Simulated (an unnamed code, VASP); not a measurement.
**HfTi4Si in VASP and in the unnamed code**

```
CELL_PARAMETERS angstrom
0.00000 3.46811 3.46811
3.46811 0.00000 3.46811
3.46811 3.46811 0.00000
ATOMIC_POSITIONS crystal
Hf 0.00000 0.00000 0.00000
Ti 0.87276 0.37575 0.37575
Ti 0.37575 0.37575 0.37575
Ti 0.37575 0.87276 0.37575
Ti 0.37575 0.37575 0.87276
Si 0.75000 0.75000 0.75000
```

Change from the starting cell: species swapped into the ErCu4Ag type (F-43m, No. 216).

Alike in both runs: task relaxation of cell and atoms; functional PBE; k mesh 4 × 4 × 4; occupations gaussian, width 0.1 eV; no spin polarisation.

|  | VASP | unnamed code |
| --- | --- | --- |
| version | VASP 6.6.1 | unnamed code |
| potentials or method | VASP PAW PBE potentials, release 64 (Hf_pv, Ti_sv, Si), cutoff 600 eV | scalar-relativistic, plane waves, PAW |
| valence electrons in the cell | 62 | 78 |

|  | VASP | unnamed code | unnamed code less VASP |
| --- | --- | --- | --- |
| gap on the k mesh at the Fermi level, each at its own relaxed structure (eV) | none | none | - |
| relaxed volume (Å³/atom) | 17.43 | 17.51 | +0.074 |
| relaxed length of the cell vector where the two differ most in proportion (Å) | 5.289 | 5.296 | +0.0075 |

A gap of «none» marks a metal or a gap that the smearing closes. VASP's potentials hold 62 valence electrons a cell and the unnamed code's 78, so a difference there can come from the potentials and not from the codes.

The k mesh is coarse, so the values compare programs but aren't converged. Neither program's run includes spin-orbit coupling. Noted on VASP's run: the volume moved by over 15 %.

Run times:

|  | VASP | unnamed code |
| --- | --- | --- |
| wall time | not given | 47 s |
| run on | 1 core | 1 thread |
| processor | Intel Xeon 8259CL | AMD EPYC 7R43 (Zen 3) |
| launch command | `mpirun -np 1 vasp_std > vasp.out` | `dft run input.yaml --threads 1 --pin off --max-ram 2560MiB --backend cpu --events-out ev --progress --plain --runs-dir out` |

Each run was timed once on a shared host, so it is rough. The unnamed code's time covers its whole relaxation, of 8 steps. The unnamed code was a development build.
